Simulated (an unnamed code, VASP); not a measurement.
# Nb2WS2 in VASP and in the unnamed code

The input INCAR:

```
ALGO     = Normal         # electronic algorithm
EDIFF    = 1E-7           # SCF threshold, eV
EDIFFG   = -0.08          # ionic threshold
ENCUT    = 600            # plane-wave cutoff, eV
GGA      = PE             # functional
IBRION   = 2              # ionic algorithm
ISIF     = 3              # what is computed and relaxed
ISMEAR   = 0              # smearing method
LASPH    = True           # aspherical terms in the spheres
LCHARG   = False          # write CHGCAR
LREAL    = False          # projectors in reciprocal space
LWAVE    = False          # write WAVECAR
NELM     = 80             # most SCF steps
NSW      = 36             # ionic steps
PREC     = Accurate       # precision mode
SIGMA    = 0.2            # smearing width, eV
```

The input KPOINTS:

```
k-points
0
Gamma
  6 6 2
```

Contents of POSCAR:

```
Nb2WS2
1.0
    3.1000000000      0.0000000000      0.0000000000
   -1.5500000000      2.6846787500      0.0000000000
    0.0000000000      0.0000000000     11.1000000000
Nb W S
2 1 2
Direct
    0.3333333300      0.6666666700      0.2100000000
    0.6666666700      0.3333333300      0.7900000000
    0.0000000000      0.0000000000      0.0000000000
    0.6666666700      0.3333333300      0.3500000000
    0.3333333300      0.6666666700      0.6500000000
```

Input for the unnamed code:

```yaml
crystal:
  lattice:
    - [3.1, 0.0, 0.0]
    - [-1.55, 2.68467875, 0.0]
    - [0.0, 0.0, 11.1]
  atoms:
    - { symbol: Nb, position: [0.33333333, 0.66666667, 0.21] }
    - { symbol: Nb, position: [0.66666667, 0.33333333, 0.79] }
    - { symbol: W, position: [0.0, 0.0, 0.0] }
    - { symbol: S, position: [0.66666667, 0.33333333, 0.35] }
    - { symbol: S, position: [0.33333333, 0.66666667, 0.65] }
basis:
  ecutwfc: 420
kpoints:
  mp_grid: { grid: [6, 6, 2] }
hamiltonian:
  xc: pbe
scf:
  occupations: { method: gaussian, width: 0.2 }
  lower_state_search: "off"
output:
  forces: true
  stress: true
  eigenvalues: true
relax:
  adjacent_minimum: "off"
  f_tol: 0.08
  max_steps: 16
  cell: { stress_tol: 0.8 }
```

Alike in both runs: task relaxation of cell and atoms; functional PBE; k mesh 6 × 6 × 2; occupations gaussian, width 0.2 eV; no spin polarisation.

```csv
,VASP,unnamed code
version,VASP 6.6.1,unnamed code
potentials or method,"VASP PAW PBE potentials, release 64 (Nb_sv, W_sv, S)","scalar-relativistic, plane waves, PAW"
plane-wave cutoff (eV),600,420
valence electrons in the cell,52,52
```

```csv
,VASP,unnamed code,unnamed code less VASP
"gap on the k mesh at the Fermi level, each at its own relaxed structure (eV)",none,none,-
relaxed volume (Å³/atom),18.93,19.59,+0.665
relaxed length of the cell vector where the two differ most in proportion (Å),10.455,10.832,+0.3769
```

A gap of «none» marks a metal or a gap that the smearing closes.

The k mesh is coarse, so the values compare programs but aren't converged. Neither program's run includes spin-orbit coupling.

Cost of the runs:

- unnamed code: 32 s of wall time on 1 thread of an Arm Neoverse N1, started by `dft run input.yaml --threads 1 --pin off --max-ram 2560MiB --backend cpu --events-out ev --progress --plain --runs-dir out`.

Each run was timed once on a host shared with other jobs, which can slow it. The unnamed code's time covers its whole relaxation, of 6 steps. The unnamed code was a development build.
